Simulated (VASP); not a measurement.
# LiTlSe2 (P-4m2) in VASP: G0W0 quasiparticle levels with PBEsol

Aim: the G0W0 quasiparticle levels of LiTlSe2 with PBEsol.

All numbers are computed with VASP 6.6.1; they aren't measurements. Logs are shortened: lines on timing, memory, paths and dates and some standing lists are left out, and cuts for length are marked.

### 1 The cell of the first run

The structure is tetragonal, space group P-4m2 (No. 115). The conventional cell has a = 4.264 Å, b = 4.264 Å, c = 5.980 Å, α = 90.00°, β = 90.00°, γ = 90.00°. Li (site symmetry -4m2) has 4 Se at 2.53 Å within 3.3 Å. Within 3.3 Å of Se (site symmetry 2mm) lie 2 Li at 2.53 Å and 2 Tl at 2.68 Å. Within 3.5 Å of Tl (site symmetry -4m2) lie 4 Se at 2.68 Å.

### 2 G0W0 quasiparticle levels, PBEsol

Contents of POSCAR:

```
LiTlSe2
1.0
    4.2639248165      0.0000000000      0.0000000000
    0.0000000000      4.2639248165      0.0000000000
    0.0000000000      0.0000000000      5.9802485813
Li Se Tl
1 2 1
Direct
    0.0000000000      0.0000000000      0.0000000000
    0.0000000000      0.5000000000      0.2292133903
    0.5000000000      0.0000000000      0.7707866097
    0.5000000000      0.5000000000      0.5000000000
```

Contents of INCAR.step1:

```
SYSTEM = LiTlSe2
ALGO = Normal
EDIFF = 1E-8
ENCUT = 500
GGA = PS
ISMEAR = 0
LASPH = .True.
LCHARG = .False.
LREAL = .False.
LWAVE = .True.
NELM = 100
PREC = Accurate
SIGMA = 0.01
```

Contents of INCAR.step2:

```
SYSTEM = LiTlSe2
ALGO = Exact
EDIFF = 1E-8
ENCUT = 500
GGA = PS
ISMEAR = 0
ISTART = 1
LASPH = .True.
LCHARG = .False.
LOPTICS = .True.
LREAL = .False.
LWAVE = .True.
NBANDS = 298
NELM = 1
PREC = Accurate
SIGMA = 0.01
```

Contents of INCAR.step3:

```
SYSTEM = LiTlSe2
ALGO = EVGW0
EDIFF = 1E-8
ENCUT = 500
ENCUTGW = 200.0
GGA = PS
ISMEAR = 0
ISTART = 1
LASPH = .True.
LCHARG = .False.
LREAL = .False.
LWAVE = .False.
NBANDS = 298
NBANDSGW = 22
NELMGW = 1
NOMEGA = 96
OMEGAMAX = 20
PREC = Accurate
PRECFOCK = Fast
SIGMA = 0.01
```

Contents of KPOINTS:

```
k-points
0
Gamma
  2 2 2
  0 0 0
```

Potentials or basis: VASP PAW PBE potentials, release 64 (Li_GW, Se_GW, Tl_d_GW).

Started as:

```bash
$ cat potpaw_PBE.64/Li_GW/POTCAR potpaw_PBE.64/Se_GW/POTCAR potpaw_PBE.64/Tl_d_GW/POTCAR > POTCAR
$ cp INCAR.step1 INCAR
$ mpirun -np 1 vasp_std > vasp.out
$ cp INCAR.step2 INCAR
$ mpirun -np 1 vasp_std > vasp.out
$ cp INCAR.step3 INCAR
$ mpirun -np 1 vasp_std > vasp.out
```

OUTCAR:

```text
SYSTEM = LiTlSe2
   EDIFF = 1E-8
   ENCUT = 500
   ENCUTGW = 200.0
   GGA = PS
   ISMEAR = 0
   ISTART = 1
   LASPH = .True.
   LREAL = .False.
   NELMGW = 1
   PREC = Accurate
   PRECFOCK = Fast

 ion  position               nearest neighbor table
   1  0.000  0.000  0.000-   2 2.53   3 2.53   2 2.53   3 2.53
   2  0.000  0.500  0.229-   1 2.53   1 2.53   4 2.68   4 2.68
   3  0.500  0.000  0.771-   1 2.53   1 2.53   4 2.68   4 2.68
   4  0.500  0.500  0.500-   2 2.68   3 2.68   3 2.68   2 2.68

  LATTYP: Found a simple tetragonal cell.
 ALAT       =     4.2639248165
 C/A-ratio  =     1.4025220516

  Lattice vectors:

 A1 = (   4.2639248165,   0.0000000000,   0.0000000000)
 A2 = (   0.0000000000,   4.2639248165,   0.0000000000)
 A3 = (   0.0000000000,   0.0000000000,   5.9802485813)

Analysis of symmetry for initial positions (statically):
=====================================================================
 Subroutine PRICEL returns:
 Original cell was already a primitive cell.

 Routine SETGRP: Setting up the symmetry group for a
 simple tetragonal supercell.

 Subroutine GETGRP returns: Found  8 space group operations
 (whereof  8 operations were pure point group operations)
 out of a pool of 16 trial point group operations.

The static configuration has the point symmetry D_2d.

Analysis of symmetry for dynamics (positions and initial velocities):
=====================================================================
 Subroutine PRICEL returns:
 Original cell was already a primitive cell.

 Routine SETGRP: Setting up the symmetry group for a
 simple tetragonal supercell.

 Subroutine GETGRP returns: Found  8 space group operations
 (whereof  8 operations were pure point group operations)
 out of a pool of 16 trial point group operations.

The dynamic configuration has the point symmetry D_2d.

 Subroutine INISYM returns: Found  8 space group operations
 (whereof  8 operations are pure point group operations),
 and found     1 'primitive' translations

----------------------------------------------------------------------------------------

                                     Primitive cell

  volume of cell :     108.7272

  direct lattice vectors                    reciprocal lattice vectors
[... 35 lines left out ...]
  Length of vectors
     0.117262856  0.117262856  0.083608565

  Shift w.r.t. Gamma in fractional coordinates (k-lattice)
     0.000000000  0.000000000  0.000000000

 Subroutine IBZKPT returns following result:
 ===========================================

 Found      6 irreducible k-points:

 Following reciprocal coordinates:
            Coordinates               Weight
  0.000000  0.000000  0.000000      1.000000
  0.500000  0.000000  0.000000      2.000000
  0.500000  0.500000  0.000000      1.000000
  0.000000  0.000000  0.500000      1.000000
  0.500000  0.000000  0.500000      2.000000
  0.500000  0.500000  0.500000      1.000000
   k-points           NKPTS =      6   k-points in BZ     NKDIM =      8   number of bands    NBANDS=    298
   number of dos      NEDOS =    301   number of ions     NIONS =      4
   total plane-waves  NPLWV =  49152
   dimension x,y,z NGX =    32 NGY =   32 NGZ =   48
   dimension x,y,z NGXF=    64 NGYF=   64 NGZF=   96
   ions per type =               1   2   1
   NGX,Y,Z   is equivalent  to a cutoff of  12.48, 12.48, 13.34 a.u.
   NGXF,Y,Z  is equivalent  to a cutoff of  24.95, 24.95, 26.69 a.u.
 SYSTEM =  LiTlSe2
   PREC   = accura    normal or accurate (medium, high low for compatibility)
   ISTART =      1    job   : 0-new  1-cont  2-samecut
   ICHARG =      0    charge: 1-file 2-atom 10-const
   ISPIN  =      1    spin polarized calculation?
   LNONCOLLINEAR =      F non collinear calculations
   LSORBIT =      F    spin-orbit coupling
   LASPH  =      T    aspherical Exc in radial PAW
   ENCUT  =  500.0 eV  36.75 Ry    6.06 a.u.   7.77  7.77 10.90*2*pi/ulx,y,z
   NELM   =     60;   NELMIN=  2; NELMDL=  0     # of ELM steps
   EDIFF  = 0.1E-07   stopping-criterion for ELM
   LREAL  =      F    real-space projection
   EDIFFG = 0.1E-06   stopping-criterion for IOM
   NSW    =      0    number of steps for IOM
   IBRION =     -1    ionic relax: 0-MD 1-quasi-New 2-CG
   NFREE  =      0    steps in history (QN), initial steepest desc. (CG)
   ISIF   =      0    stress and relaxation
   ISYM   =      3    0-nonsym 1-usesym 2-fastsym
   POTIM  = 0.5000    time-step for ionic-motion
   TEBEG  =    0.0;   TEEND  =   0.0 temperature during run
   PSTRESS=    0.0 pullay stress
   NELECT =      28.0000    total number of electrons
   NUPDOWN=      -1.0000    fix difference up-down
   EMIN   =  10.00;   EMAX   =-10.00  energy-range for DOS
   EFERMI =   0.00;   METHOD = LEGACY
   ISMEAR =     0;   SIGMA  =   0.01  broadening in eV -4-tet -1-fermi 0-gaus
   EFERMI_NEDOS =   21; number of points for ismear=-14 and -15
   IALGO  =     38    algorithm
   IMIX   =      4    mixing-type and parameters
     AMIX     =   0.40;   BMIX     =  1.00
     AMIX_MAG =   1.60;   BMIX_MAG =  1.00
  volume/ion in A,a.u.               =      27.18       183.43
  Fermi-wavevector in a.u.,A,eV,Ry     =   1.041553  1.968250 14.760046  1.084833
  Thomas-Fermi vector in A             =   2.176179
   LORBIT       =      0    0 simple, 1 ext, 2 COOP (PROOUT), +10 PAW based schemes
   GGA     = PS    functional components
   LHFCALC =     T    Hartree Fock is set to
   PRECFOCK=fast      Normal, Fast or Accurate (Low or Medium for compatibility)
   ENCUT4O =  -1.0   cutoff for four orbital integrals eV
   NKREDX  =     1    reduce k-point grid by
   NKREDY  =     1    reduce k-point grid by
   NKREDZ  =     1    reduce k-point grid by
   AEXX    =    1.0000 exact exchange contribution
   HFSCREEN=    0.0000 screening length (either q_TF or 0.3 A-1)
   HFSCREENC=   0.0000 screening length for correlation (either q_TF or 0.3 A-1)
   ENCUTFOCK=  -1.0 apply spherical cutoff to Coloumb kernel
   IVDW    =     0    specifies the selected vdW correction
   LEPSILON=     F    determine dielectric tensor
   LRPA    =     F    only Hartree local field effects (RPA)
   LRPAFORCE           =     F    calculate RPA forces
   ENCUTGW             = 200.0    cutoff for response function in eV
   ENCUTGWSOFT         = 160.0    soft cutoff for Coulomb kernel in GW response function in eV
   ENCUTLF             =  -1.0    cutoff for local field effects
   NELMGW              =     1    number of iterations in solving QP/BSE equation
   NELMHF              =     1    number of iterations in the inner HF iteration
   NKREDLFX            =     1    NKREDLFY  =   1   NKREDLFZ  =   1
 non-spin polarized calculation
 Gauss-broadening in eV      SIGMA  =   0.01
  energy-cutoff  :      500.00
  volume of cell :      108.73
 maximum number of plane-waves:      2776
 NGX is ok and might be reduce to    32
  NGX = 18; NGY = 18; NGZ = 28
   NGX = 15   NGY = 15   NGZ = 21
 maximum number of plane-waves:       720

 QP shifts <psi_nk| G(iteration)W_0 |psi_nk>: iteration 1
 for sc-GW calculations column KS-energies equals QP-energies in previous step
 and V_xc(KS)=  KS-energies - (<T + V_ion + V_H > + <T+V_H+V_ion>^1  + <V_x>^1)

 k-point   1 :       0.0000    0.0000    0.0000
  band No.  KS-energies  QP-energies   sigma(KS)   V_xc(KS)     V^pw_x(r,r')   Z            occupation Imag(sigma)

      1    -125.7128    -135.4022     -26.2328     -11.9110     -34.6809       0.6766       2.0000       0.4991
      2     -11.9535     -12.1099     -12.7017     -12.4346     -19.5883       0.5855       2.0000       1.0595
      3     -11.6688     -12.2466     -14.9123     -13.9920     -21.2804       0.6278       2.0000       0.7652
      4     -10.4395     -12.0179     -18.5959     -16.3158     -23.8506       0.6923       2.0000       0.2608
      5     -10.4395     -12.0179     -18.5959     -16.3158     -23.8506       0.6923       2.0000       0.2608
      6     -10.3408     -11.9110     -18.5626     -16.2763     -23.6758       0.6867       2.0000       0.1715
[... 144 lines left out ...]
     21       8.0852       8.0520      -8.0381      -7.9940      -3.5866       0.7547       0.0000      -0.1205
     22       9.4575       9.4927      -8.6147      -8.6622      -3.5809       0.7413       0.0000      -0.2828
```

OUTCAR.step2:

```text
SYSTEM = LiTlSe2
   EDIFF = 1E-8
   ENCUT = 500
   GGA = PS
[... 719 lines left out ...]
  --------------------------------------------------------------------------------------------------------------
     0.00000  -420.48206  -420.48206   112.33767    -0.00000    -0.00000    -0.00000
     2.76748     4.46591     4.46591    -1.86465    -0.00000     0.00000    -0.00000
     5.53496     0.80502     0.80502    -3.96993    -0.00000     0.00000    -0.00000
     8.30244    -4.85753    -4.85753    -2.97944    -0.00000    -0.00000     0.00000
    11.06991    -1.08044    -1.08044    -0.91158    -0.00000    -0.00000    -0.00000
    13.83739    -0.40173    -0.40173    -0.07689    -0.00000     0.00000     0.00000
[... 92 lines left out ...]
   271.21290     0.99296     0.99296     0.99367     0.00000    -0.00000    -0.00000
   273.98038     0.99311     0.99311     0.99380     0.00000    -0.00000    -0.00000
```

It took 7.7 min on 1 thread of Intel Xeon 6975P-C (Granite Rapids), shared host; peak memory 1.8 GiB.

What came out:

| Property | Result |
| --- | --- |
| Quasiparticle gap | 0.94 eV |
| Least direct quasiparticle gap | 0.94 eV |
| Band gap of the starting levels on the mesh | 0.27 eV |
| Least direct gap of the starting levels on the mesh | 0.27 eV |

Caveat: the k points lie up to 0.74 Å⁻¹ apart; bands, screening cutoff and mesh are small and nothing is extrapolated, so the quasiparticle values aren't converged; spin-orbit coupling is left out, which moves the levels of the heavy elements.
